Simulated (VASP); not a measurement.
# S (Im-3m) in VASP: further runs

S is run at these levels: PBEsol; tasks: single point, relaxation of cell and atoms.

Program: VASP 6.6.1. These are calculated values, not measurements. Logs are shortened: lines on timing, memory, paths and dates and some standing lists are left out, and cuts for length are marked.

### 1 The cell of the first run

It takes space group Im-3m (No. 229, cubic). Conventional cell: a = 3.095 Å, b = 3.095 Å, c = 3.095 Å, α = 90.00°, β = 90.00°, γ = 90.00°. S (site symmetry m-3m) has 14 S at 2.68 to 3.10 Å within 3.5 Å.

### 2 Single point, PBEsol

Input file INCAR:

```
PREC     = Accurate       # precision mode
ENCUT    = 500            # plane-wave cutoff, eV
EDIFF    = 1E-6           # SCF threshold, eV
ISMEAR   = 0              # smearing method
SIGMA    = 0.1            # smearing width, eV
LREAL    = F              # projectors in reciprocal space
LASPH    = T              # aspherical terms in the spheres
NELM     = 120            # most SCF steps
ALGO     = Normal         # electronic algorithm
ISIF     = 2              # what is computed and relaxed
LWAVE    = F              # write WAVECAR
LCHARG   = F              # write CHGCAR
GGA      = PS             # functional
NBANDS   = 9              # bands
GGA_COMPAT= F
```

Input file KPOINTS:

```
regular mesh
0
Gamma
  8 8 8
```

Input file POSCAR:

```
S
1.0
   -1.5476499850      1.5476499850      1.5476499850
    1.5476499850     -1.5476499850      1.5476499850
    1.5476499850      1.5476499850     -1.5476499850
S
1
Direct
    0.0000000000      0.0000000000      0.0000000000
```

Potentials or basis: VASP PAW PBE potentials, release 64 (S).

Command:

```sh
> cat potpaw_PBE.64/S/POTCAR > POTCAR
> mpirun -np 1 vasp_std > vasp.out
```

OUTCAR:

```text
PREC = Accurate
   ENCUT = 500
   EDIFF = 1E-6
   ISMEAR = 0
   LREAL = F
   LASPH = T
   NELM = 120
   ISIF = 2
   GGA = PS

 ion  position               nearest neighbor table
   1  0.000  0.000  0.000-

  LATTYP: Found a body centered cubic cell.
 ALAT       =     3.0952999700

  Lattice vectors:

 A1 = (  -1.5476499850,   1.5476499850,   1.5476499850)
 A2 = (   1.5476499850,  -1.5476499850,   1.5476499850)
 A3 = (   1.5476499850,   1.5476499850,  -1.5476499850)

Analysis of symmetry for initial positions (statically):
=====================================================================
 Subroutine PRICEL returns:
 Original cell was already a primitive cell.

 Routine SETGRP: Setting up the symmetry group for a
 body centered cubic supercell.

 Subroutine GETGRP returns: Found 48 space group operations
 (whereof 48 operations were pure point group operations)
 out of a pool of 48 trial point group operations.

The static configuration has the point symmetry O_h .

Analysis of symmetry for dynamics (positions and initial velocities):
=====================================================================
 Subroutine PRICEL returns:
 Original cell was already a primitive cell.

 Routine SETGRP: Setting up the symmetry group for a
 body centered cubic supercell.

 Subroutine GETGRP returns: Found 48 space group operations
 (whereof 48 operations were pure point group operations)
 out of a pool of 48 trial point group operations.

The dynamic configuration has the point symmetry O_h .

 Subroutine INISYM returns: Found 48 space group operations
 (whereof 48 operations are pure point group operations),
 and found     1 'primitive' translations

----------------------------------------------------------------------------------------

                                     Primitive cell

  volume of cell :      14.8279

  direct lattice vectors                    reciprocal lattice vectors
    -1.547649985  1.547649985  1.547649985     0.000000000  0.323070465  0.323070465
     1.547649985 -1.547649985  1.547649985     0.323070465  0.000000000  0.323070465
     1.547649985  1.547649985 -1.547649985     0.323070465  0.323070465  0.000000000

  length of vectors
     2.680608406  2.680608406  2.680608406     0.456890633  0.456890633  0.456890633

  position of ions in fractional coordinates (direct lattice)
     0.000000000  0.000000000  0.000000000

  ion indices of the primitive-cell ions
   primitive index   ion index
                 1           1

----------------------------------------------------------------------------------------

 KPOINTS: regular mesh

Automatic generation of k-mesh.
 Grid dimensions read from file:
 generate k-points for:    8    8    8

 Generating k-lattice:

  Cartesian coordinates                     Fractional coordinates (reciprocal lattice)
     0.000000000  0.040383808  0.040383808     0.125000000  0.000000000  0.000000000
     0.040383808  0.000000000  0.040383808     0.000000000  0.125000000  0.000000000
     0.040383808  0.040383808  0.000000000     0.000000000  0.000000000  0.125000000

  Length of vectors
     0.057111329  0.057111329  0.057111329

  Shift w.r.t. Gamma in fractional coordinates (k-lattice)
     0.000000000  0.000000000  0.000000000

 Subroutine IBZKPT returns following result:
 ===========================================

 Found     29 irreducible k-points:

 Following reciprocal coordinates:
            Coordinates               Weight
  0.000000  0.000000  0.000000      1.000000
  0.125000  0.000000  0.000000     12.000000
  0.250000  0.000000  0.000000     12.000000
  0.375000  0.000000  0.000000     12.000000
  0.500000  0.000000  0.000000      6.000000
  0.125000  0.125000  0.000000     24.000000
[... 16 lines left out ...]
 -0.250000  0.250000  0.250000      6.000000
 -0.375000  0.375000  0.250000     24.000000
 [... further k-points ...]
   k-points           NKPTS =     29   k-points in BZ     NKDIM =     29   number of bands    NBANDS=      9
   number of dos      NEDOS =    301   number of ions     NIONS =      1
   total plane-waves  NPLWV =   8000
   dimension x,y,z NGX =    20 NGY =   20 NGZ =   20
   dimension x,y,z NGXF=    40 NGYF=   40 NGZF=   40
   ions per type =               1
   NGX,Y,Z   is equivalent  to a cutoff of  12.40, 12.40, 12.40 a.u.
   NGXF,Y,Z  is equivalent  to a cutoff of  24.81, 24.81, 24.81 a.u.
 SYSTEM =  unknown system
   PREC   = accura    normal or accurate (medium, high low for compatibility)
   ISTART =      0    job   : 0-new  1-cont  2-samecut
   ICHARG =      2    charge: 1-file 2-atom 10-const
   ISPIN  =      1    spin polarized calculation?
   LNONCOLLINEAR =      F non collinear calculations
   LSORBIT =      F    spin-orbit coupling
   LASPH  =      T    aspherical Exc in radial PAW
   ENCUT  =  500.0 eV  36.75 Ry    6.06 a.u.   4.89  4.89  4.89*2*pi/ulx,y,z
   NELM   =    120;   NELMIN=  2; NELMDL= -5     # of ELM steps
   EDIFF  = 0.1E-05   stopping-criterion for ELM
   LREAL  =      F    real-space projection
   EDIFFG = 0.1E-04   stopping-criterion for IOM
   NSW    =      0    number of steps for IOM
   IBRION =     -1    ionic relax: 0-MD 1-quasi-New 2-CG
   NFREE  =      0    steps in history (QN), initial steepest desc. (CG)
   ISIF   =      2    stress and relaxation
   ISYM   =      2    0-nonsym 1-usesym 2-fastsym
   POTIM  = 0.5000    time-step for ionic-motion
   TEBEG  =    0.0;   TEEND  =   0.0 temperature during run
   PSTRESS=    0.0 pullay stress
   NELECT =       6.0000    total number of electrons
   NUPDOWN=      -1.0000    fix difference up-down
   EMIN   =  10.00;   EMAX   =-10.00  energy-range for DOS
   EFERMI =   0.00;   METHOD = LEGACY
   ISMEAR =     0;   SIGMA  =   0.10  broadening in eV -4-tet -1-fermi 0-gaus
   EFERMI_NEDOS =   21; number of points for ismear=-14 and -15
   IALGO  =     38    algorithm
   IMIX   =      4    mixing-type and parameters
     AMIX     =   0.40;   BMIX     =  1.00
     AMIX_MAG =   1.60;   BMIX_MAG =  1.00
  volume/ion in A,a.u.               =      14.83       100.06
  Fermi-wavevector in a.u.,A,eV,Ry     =   1.210875  2.288221 19.949097  1.466217
  Thomas-Fermi vector in A             =   2.346408
   LORBIT       =      0    0 simple, 1 ext, 2 COOP (PROOUT), +10 PAW based schemes
   GGA     = PS    functional components
   LHFCALC =     F    Hartree Fock is set to
   AEXX    =    0.0000 exact exchange contribution
   IVDW    =     0    specifies the selected vdW correction
   LEPSILON=     F    determine dielectric tensor
   LRPA    =     F    only Hartree local field effects (RPA)
 non-spin polarized calculation
 Gauss-broadening in eV      SIGMA  =   0.10
  energy-cutoff  :      500.00
  volume of cell :       14.83
 maximum number of plane-waves:       385
   NGX =  9   NGY =  9   NGZ =  9

 number of electron       6.0000003 magnetization

 Free energy of the ion-electron system (eV)
  ---------------------------------------------------
  ext. energy  EPLUGINS =         0.00000000
  ---------------------------------------------------
  free energy    TOTEN  =        -3.54882690 eV

  energy without entropy =       -3.54177857  energy(sigma->0) =       -3.54530273

 E-fermi :   8.1573     XC(G=0): -11.6092

 val. band max:        8.1390321223   @ k =   0.2500   0.1250   0.0000
 cond. band min:       8.5987101569   @ k =   0.5000   0.0000   0.0000
 fundamental gap:      0.4596780346
 Fermi energy:         8.1572843625

 k-point     1 :       0.0000    0.0000    0.0000
  band No.  band energies     occupation
      1      -9.0186      2.00000
      2      11.9947      0.00000
      3      11.9947      0.00000
      4      11.9947      0.00000
      5      20.8610      0.00000
      6      20.8610      0.00000
      7      20.8610      0.00000
      8      23.9443      0.00000
      9      24.6795      0.00000

 k-point     2 :       0.1250    0.0000    0.0000
  band No.  band energies     occupation
      1      -8.5999      2.00000
      2      10.1158      0.00000
      3      11.2377      0.00000
      4      11.8558      0.00000
      5      19.8676      0.00000
      6      20.2649      0.00000
      7      22.4166      0.00000
      8      23.5474      0.00000
      9      24.4196      0.00000

 k-point     3 :       0.2500    0.0000    0.0000
  band No.  band energies     occupation
      1      -7.3746      2.00000
      2       6.3501      2.00000
      3       9.9166      0.00000
      4      11.5107      0.00000
      5      18.1124      0.00000
      6      18.2271      0.00000
      7      24.3534      0.00000
      8      24.6471      0.00000
      9      26.0783      0.00000

 k-point     4 :       0.3750    0.0000    0.0000
  band No.  band energies     occupation
      1      -5.5106      2.00000
      2       2.5818      2.00000
      3       8.9430      0.00000
      4      11.1602      0.00000
      5      16.5875      0.00000
      6      17.0555      0.00000
      7      25.9716      0.00000
      8      26.0015      0.00000
      9      30.6215      0.00000
[... 205 lines left out ...]
 k-point    22 :       0.2500    0.2500    0.2500
  band No.  band energies     occupation
      1      -2.9207      2.00000
      2       3.8662      2.00000
      3       3.8662      2.00000
      4       3.8662      2.00000
      5      24.4076      0.00000
      6      24.4076      0.00000
      7      24.4076      0.00000
      8      28.2546      0.00000
      9      28.2546      0.00000

 k-point    23 :      -0.2500    0.2500    0.2500
  band No.  band energies     occupation
      1      -5.7843      2.00000
      2       6.6013      2.00000
      3       7.5900      2.00000
      4       7.5900      2.00000
      5      15.7883      0.00000
      6      22.9591      0.00000
      7      23.4161      0.00000
      8      23.4161      0.00000
      9      24.3347      0.00000

 k-point    24 :      -0.3750    0.3750    0.2500
  band No.  band energies     occupation
      1      -4.0138      2.00000
      2       3.8340      2.00000
      3       6.5403      2.00000
      4       7.5204      2.00000
      5      15.0532      0.00000
      6      19.9327      0.00000
      7      22.7855      0.00000
      8      24.5051      0.00000
      9      28.8277      0.00000

 [... further k-points ...]

------------------------ aborting loop because EDIFF is reached ----------------------------------------

  FORCE on cell =-STRESS in cart. coord.  units (eV):
  Direction    XX          YY          ZZ          XY          YZ          ZX
  --------------------------------------------------------------------------------------
  -------------------------------------------------------------------------------------
  Total        0.0083945      0.0083945      0.0083945      0.0000000     -0.0000000      0.0000000
  in kB        0.9070379      0.9070379      0.9070379      0.0000000     -0.0000000      0.0000000
  external PRESSURE =       0.9070379 kB  Pullay stress =       0.0000000 kB

 VOLUME and BASIS-vectors are now :
 -----------------------------------------------------------------------------
  energy-cutoff  :      500.00
  volume of cell :       14.83
      direct lattice vectors                 reciprocal lattice vectors
    -1.547649985  1.547649985  1.547649985     0.000000000  0.323070465  0.323070465
     1.547649985 -1.547649985  1.547649985     0.323070465  0.000000000  0.323070465
     1.547649985  1.547649985 -1.547649985     0.323070465  0.323070465  0.000000000

 POSITION                                       TOTAL-FORCE (eV/Angst)
 -----------------------------------------------------------------------------------
      0.00000      0.00000      0.00000         0.000000      0.000000      0.000000
 -----------------------------------------------------------------------------------
    total drift:                                0.000000      0.000000     -0.000000

  FREE ENERGIE OF THE ION-ELECTRON SYSTEM (eV)
  ---------------------------------------------------
  free  energy   TOTEN  =        -3.5488268977 eV

  energy  without entropy=       -3.5417785676  energy(sigma->0) =       -3.54530273
```

It took 2.3 s on 1 thread of Intel Xeon Platinum 8375C at 2.90GHz (Ice Lake), shared host; peak memory 0.12 GiB.

Results:

```
Free energy            : -3.5488 eV
Pressure               : 0.1 GPa
Band gap on the k mesh : zero (band 3 reaches 11.99 eV, above the bottom of band 4 at 3.87 eV)
```

Levels at points of the mesh, in eV from the Fermi level:
| k point | band 1 | band 2 | band 3 | band 4 | band 5 | band 6 |
| --- | --- | --- | --- | --- | --- | --- |
| (0.00, 0.00, 0.00) | -17.18 | 3.84 | 3.84 | 3.84 | 12.70 | 12.70 |
| (0.50, 0.00, 0.00) | -12.27 | -7.65 | 0.44 | 2.86 | 7.92 | 8.49 |
| (0.50, 0.50, 0.50) | -8.66 | -3.44 | -3.44 | -3.44 | 3.90 | 3.90 |

Caveat: the PAW data sets were made with another functional, which shifts forces and pressure a little.

### 3 Single point, PBEsol

This run uses another cell than the first one, of 23.96 Å³/atom, 1.616 times its volume.

Input file INCAR:

```
SYSTEM = S
PREC = Accurate
ENCUT = 500
EDIFF = 1E-6
ISMEAR = 0
SIGMA = 0.1
LREAL = .FALSE.
LASPH = .TRUE.
NELM = 120
ALGO = Normal
ISIF = 2
LWAVE = .FALSE.
LCHARG = .FALSE.
GGA = PS
NBANDS = 9
GGA_COMPAT = .FALSE.
```

Input file KPOINTS:

```
Automatic mesh
0
G
  8 8 8
  0 0 0
```

Input file POSCAR:

```
S
1.0
   -1.8161791300      1.8161791300      1.8161791300
    1.8161791300     -1.8161791300      1.8161791300
    1.8161791300      1.8161791300     -1.8161791300
S
1
Direct
    0.0000000000      0.0000000000      0.0000000000
```

Potentials or basis: VASP PAW PBE potentials, release 64 (S).

Command:

```sh
> cat potpaw_PBE.64/S/POTCAR > POTCAR
> mpirun -np 1 vasp_std > vasp.out
```

It took 2.5 s on 1 thread of Intel Xeon Platinum 8375C at 2.90GHz (Ice Lake), shared host; peak memory 0.13 GiB.

Results (log left out):

- Free energy: -2.7956 eV
- Pressure: -16.8 GPa
- Band gap on the k mesh: zero (band 3 reaches 3.90 eV, above the bottom of band 4 at 0.17 eV)

Levels at points of the mesh, in eV from the Fermi level:
```csv
k point,band 1,band 2,band 3,band 4,band 5,band 6
"(0.00, 0.00, 0.00)",-13.45,1.54,1.54,1.54,9.20,12.04
"(0.50, 0.00, 0.00)",-11.38,-4.30,-0.09,1.23,7.53,9.15
"(0.50, 0.50, 0.50)",-10.09,-2.06,-2.06,-2.06,5.94,5.94
```

Caveat: the PAW data sets were made with another functional, which shifts forces and pressure a little.

### 4 Relaxation of cell and atoms, PBEsol

This run uses another cell than the first one, of 23.96 Å³/atom, 1.616 times its volume.

Input file INCAR:

```
  ALGO = Normal
  EDIFF = 1E-7
  EDIFFG = -0.05
  ENCUT = 500
  GGA = PS
  GGA_COMPAT = False
  IBRION = 2
  ISIF = 3
  ISMEAR = 0
  LASPH = True
  LCHARG = False
  LREAL = False
  LWAVE = False
  NELM = 120
  NELMIN = 4
  NSW = 100
  PREC = Accurate
  SIGMA = 0.1
```

Input file KPOINTS:

```
k-points
0
Gamma
  8 8 8
```

POSCAR is that of step 3.

Command:

```sh
> cat potpaw_PBE.64/S/POTCAR > POTCAR
> mpirun -np 1 vasp_std > vasp.out
```

It took 7.6 s on 1 thread of Intel Xeon Platinum 8375C at 2.90GHz (Ice Lake), shared host; peak memory 0.13 GiB.

The run converged. Its results:

```yaml
Free_energy: -3.5505 eV
Relaxed_volume: 14.83 Å³/atom
Relaxed_cell: a = 2.681 Å, b = 2.681 Å, c = 2.681 Å, α = 109.47°, β = 109.47°, γ = 109.47°
Space_group_after_relaxing_to_0.05_Å: Im-3m (No. 229)
Energy_gained_by_relaxing: 754.9 meV/atom
Ionic_steps: 4
Pressure_after_relaxing: 0.2 GPa
Band_gap_on_the_k_mesh: zero (band 3 reaches 11.99 eV, above the bottom of band 4 at 3.87 eV)
```

The path:
| step | energy change (eV) | largest force (eV/Å) | pressure (GPa) | volume (Å³) |
| --- | --- | --- | --- | --- |
| 1 | 0.0000 | 0.0000 | -16.84 | 23.96 |
| 2 | -0.7187 | 0.0000 | -7.69 | 16.25 |
| 3 | -0.7545 | 0.0000 | -0.87 | 14.98 |
| 4 | -0.7549 | 0.0000 | 0.17 | 14.83 |

Final structure:
```yaml
crystal:
  lattice:
    - [-1.54764, 1.54764, 1.54764]
    - [1.54764, -1.54764, 1.54764]
    - [1.54764, 1.54764, -1.54764]
  atoms:
    - { symbol: S, position: [0.00000, 0.00000, 0.00000] }
```

Levels at points of the mesh, in eV from the Fermi level:
| k point | band 1 | band 2 | band 3 | band 4 | band 5 | band 6 |
| --- | --- | --- | --- | --- | --- | --- |
| (0.00, 0.00, 0.00) | -17.18 | 3.84 | 3.84 | 3.84 | 12.70 | 12.70 |
| (0.50, 0.00, 0.00) | -12.27 | -7.65 | 0.44 | 2.86 | 7.92 | 8.49 |
| (0.50, 0.50, 0.50) | -8.66 | -3.44 | -3.44 | -3.44 | 3.90 | 3.90 |

Caveat: the volume moved by over 15 % at a fixed basis, so the end points are rough; the PAW data sets were made with another functional, which shifts forces and pressure a little.

### 5 The runs side by side

| task | cell | gap on the mesh (eV) | pressure (GPa) |
| --- | --- | --- | --- |
| single point | a = 2.681 Å, angles 109.5°, 1 atom | none | 0.1 |
| single point | a = 3.146 Å, angles 109.5°, 1 atom | none | -16.8 |
| relaxation of cell and atoms | relaxed from a = 3.146 Å, angles 109.5°, 1 atom | none | 0.2 |

Alike in all rows: level PBEsol; potentials or basis VASP PAW PBE potentials, release 64 (S); no spin polarisation; k mesh 8 × 8 × 8; cutoff (eV) 500; smearing gaussian 0.1 eV.

Caveats: the PAW data sets were made with another functional, which shifts forces and pressure a little; the volume moved by over 15 % at a fixed basis, so the end points are rough (some runs).

Total energies depend on the potentials used, so only differences within one code and one set of settings carry meaning.
